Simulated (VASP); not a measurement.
Write the native input for VASP 6.6.1 that does the following.

| Property | Result |
| --- | --- |
| Task | relaxation of cell and atoms |
| Functional | PBEsol |
| Potentials or basis | VASP PAW PBE potentials, release 64 (As) |
| Cutoff | 600 eV |
| k mesh | 6 × 6 × 1 |
| Occupations | fermi-dirac, width 0.02 eV |
| Spin | no spin polarisation |
| Dipole correction | yes |
| Further INCAR settings | ALGO = Normal; EDIFF = 1e-06; IBRION = 2; EDIFFG = -0.005; NSW = 80; ISIF = 3 |

The structure of As lies in POSCAR:

```
As
1.0
    4.7308601341      0.0000000000      0.0000000000
    0.0000000000      3.6920967852      0.0000000000
    0.0000000000      0.0000000000     28.2703730404
As
4
Direct
    0.0707555533      0.0000000000      0.3784627769
    0.4292444467      0.5000000000      0.3784627769
    0.5707555533      0.5000000000      0.2936189099
    0.9292444467      0.0000000000      0.2936189099
```

These files were run (other wordings do the same):

INCAR

```
PREC = Accurate
ENCUT = 600
EDIFF = 1E-6
ISMEAR = -1
SIGMA = 0.02
LREAL = False
LASPH = True
NELM = 60
ALGO = Normal
ISIF = 3
LWAVE = False
LCHARG = False
LDIPOL = True
IDIPOL = 3
DIPOL = 0.5 0.5 0.336
GGA = PS
IBRION = 2
NSW = 80
EDIFFG = -0.005
```

KPOINTS

```
Automatic mesh
0
Gamma
  6 6 1
```

Potentials or basis: VASP PAW PBE potentials, release 64 (As).

Command:

```sh
$ cat potpaw_PBE.64/As/POTCAR > POTCAR
$ mpirun -np 1 vasp_std > vasp.out
```

Results of the run:

```json
{
  "Relaxed cell": "a = 4.353 Å, b = 3.731 Å, c = 28.393 Å, α = 90.00°, β = 90.00°, γ = 90.00°",
  "Space group after relaxing (to 0.1 Å)": "Pmna (No. 53)",
  "Energy gained by relaxing": "13.8 meV/atom",
  "Ionic steps": "20"
}
```

Wall time 18 min on 1 thread of Intel(R) Xeon(R) 6975P-C (Granite Rapids), on a shared host, peak memory 0.69 GiB.
